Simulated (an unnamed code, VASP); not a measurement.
## BeSiSb2 in VASP and in the unnamed code

POSCAR

```
BeSiSb2
1.0
    2.0570180612      1.1876199314      6.7073880174
   -2.0570180612      1.1876199314      6.7073880174
    0.0000000000     -2.3752398628      6.7073880174
Be Si Sb
1 1 2
Direct
    1.0074036872      0.0074036872      0.0074036872
    0.4931321990      0.4931321990      0.4931321990
    0.3665508132      0.3665508132      0.3665508132
    0.8829133007      0.8829133007      0.8829133007
```

INCAR.step1

```
PREC = Accurate ; ENCUT = 520
ISMEAR = -1 ; SIGMA = 0.02
LREAL = False ; LASPH = True
NELM = 100 ; NBANDS = 16
GGA = PE ; ALGO = Normal
EDIFF = 1E-4 ; LWAVE = True
LCHARG = False
```

File INCAR.step2:

```
PREC = Accurate ; ENCUT = 520
EDIFF = 1E-7 ; ISMEAR = -1
SIGMA = 0.02 ; LREAL = False
LASPH = True ; NELM = 100
ALGO = Normal ; ISIF = 2
LWAVE = False ; LCHARG = True
METAGGA = R2SCAN ; LMIXTAU = True
LELF = True ; LVHAR = True
NBANDS = 16 ; ISTART = 1
```

KPOINTS

```
regular mesh
0
Gamma
  8 8 8
```

Input for the unnamed code:

```yaml
crystal:
  lattice:
    - [2.0570180612, 1.1876199314, 6.7073880174]
    - [-2.0570180612, 1.1876199314, 6.7073880174]
    - [0.0, -2.3752398628, 6.7073880174]
  atoms:
    - { symbol: Be, position: [1.0074036872, 0.0074036872, 0.0074036872] }
    - { symbol: Si, position: [0.493132199, 0.493132199, 0.493132199] }
    - { symbol: Sb, position: [0.3665508132, 0.3665508132, 0.3665508132] }
    - { symbol: Sb, position: [0.8829133007, 0.8829133007, 0.8829133007] }
kpoints:
  mp_grid: { grid: [8, 8, 8] }
  band_path:
    path:
      - [0.0, 0.0, 0.0]
      - [-0.5, -0.5, -0.5]
      - [-0.5, -0.1875671743, -0.8124328257]
      - [-0.1875671743, 0.1875671743, -0.5]
      - [0.0, 0.0, -0.5]
      - [0.0, 0.3437835872, -0.3437835872]
      - [-0.3437835872, 0.0, -0.6562164128]
      - [-0.5, 0.0, -0.5]
    npoints: 1
hamiltonian:
  xc: r2scan
scf:
  occupations: { method: fermi_dirac, width: 0.02 }
  n_extra_bands: 5
output:
  forces: true
  stress: true
  eigenvalues: true
```

Alike in both runs: task single point; functional r2SCAN; k mesh 8 × 8 × 8; occupations fermi-dirac, width 0.02 eV; no spin polarisation.

|  | VASP | unnamed code |
| --- | --- | --- |
| version | VASP 6.6.1 | unnamed code |
| potentials or method | VASP PAW PBE potentials, release 64 (Be, Si, Sb) | plane waves, PAW |
| plane-wave cutoff (eV) | 520 | 500 |
| valence electrons in the cell | 16 | 36 |

|  | VASP | unnamed code | unnamed code less VASP |
| --- | --- | --- | --- |
| pressure (GPa) | 0.3 | 0.0 | -0.31 |
| traceless stress, the component that is largest in VASP (GPa) | 0.07 | 0.03 | -0.037 |
| rms of the force components (eV/Å) | 0.017 | 0.006 | -0.0110 |

VASP's potentials were made for PBE, not for r2SCAN. Atom by atom the forces differ by 0.018 eV/Å (rms over components). With one functional, cell and mesh, what is left measures potentials, basis and numerics. VASP's potentials hold 16 valence electrons a cell and the unnamed code's 36, so a difference there can come from the potentials and not from the codes.

Spin-orbit coupling is off throughout.
